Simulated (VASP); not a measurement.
Here is a VASP 6.6.1 calculation.

File INCAR:

```
SYSTEM = SrLi2BS4
  PREC = Accurate
  ENCUT = 520
  EDIFF = 1E-7
  ISMEAR = 1
  SIGMA = 0.1468
  LREAL = .FALSE.
  LASPH = .TRUE.
  NELM = 60
  ALGO = Normal
  ISIF = 2
  LWAVE = .FALSE.
  LCHARG = .FALSE.
  GGA = PE
  IVDW = 12
  NBANDS = 32
```

KPOINTS

```
regular mesh
0
G
  4 4 4
  0 0 0
```

Contents of POSCAR:

```
SrLi2BS4
1.0
   -3.1784870000      3.1784870000      3.7794360000
    3.1784870000     -3.1784870000      3.7794360000
    3.1784870000      3.1784870000     -3.7794360000
B Sr Li S
1 1 2 4
Direct
    0.0000000000      0.0000000000      0.0000000000
    0.5000000000      0.5000000000      0.0000000000
    0.2500000000      0.7500000000      0.5000000000
    0.7500000000      0.2500000000      0.5000000000
    0.0352600000      0.0352600000      0.4132000000
    0.9647400000      0.3779400000      0.0000000000
    0.6220600000      0.6220600000      0.5868000000
    0.3779400000      0.9647400000      0.0000000000
```

Potentials or basis: VASP PAW PBE potentials, release 64 (B, Sr_sv, Li_sv, S).

Launch:

```bash
$ cat potpaw_PBE.64/B/POTCAR potpaw_PBE.64/Sr_sv/POTCAR potpaw_PBE.64/Li_sv/POTCAR potpaw_PBE.64/S/POTCAR > POTCAR
$ mpirun -np 1 vasp_std > vasp.out
```

Estimate the dispersion energy per atom.

-0.267 eV.

Predict the largest force.

2.856 eV/Å.

Forces in eV/Å, atoms in the order of the input:
```
B    0.000  0.000  0.000
Sr   0.000  0.000  0.000
Li   0.000  0.000  0.000
Li   0.000  0.000  0.000
S   -1.678 -1.678  1.588
S   -1.678  1.678 -1.588
S    1.678  1.678  1.588
S    1.678 -1.678 -1.588
```

Caveat: three body term missing; an odd number of electrons without spin polarisation forces a metal; a magnetic or distorted state may lie lower.

A run of the PBE+D3(BJ) single point behind this (8 atoms in its input) took 86 s of wall time on one MPI rank of Intel Xeon Platinum 8375C (Ice Lake). The host was shared with other jobs, which can slow a run.
